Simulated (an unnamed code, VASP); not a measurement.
**MoS2 in VASP and in the unnamed code**

```xyz
3
Lattice="3.1841 0.0000 0.0000 -1.5921 2.7575 0.0000 0.0000 0.0000 17.3346" Properties=species:S:1:pos:R:3 pbc="T T T"
Mo    0.0000    0.0000    0.0000
S     0.0000    1.8384    1.5513
S     0.0000    1.8384   15.7833
```

Alike in both runs: task relaxation of cell and atoms; functional PBEsol; k mesh 12 × 12 × 2; no spin polarisation.

|  | VASP | unnamed code |
| --- | --- | --- |
| version | VASP 6.6.1 | unnamed code |
| potentials or method | VASP PAW PBE potentials, release 64 (Mo_sv, S), cutoff 500 eV | plane waves, PAW |
| occupations | methfessel-paxton of order 1, width 0.1 eV | cold, width 0.1 eV |
| valence electrons in the cell | 26 | 26 |

|  | VASP | unnamed code | unnamed code less VASP |
| --- | --- | --- | --- |
| relaxed volume (Å³/atom) | 49.48 | 49.39 | -0.089 |
| relaxed length of the cell vector where the two differ most in proportion (Å) | 17.381 | 17.337 | -0.0439 |

VASP's potentials were made for PBE, not for PBEsol.
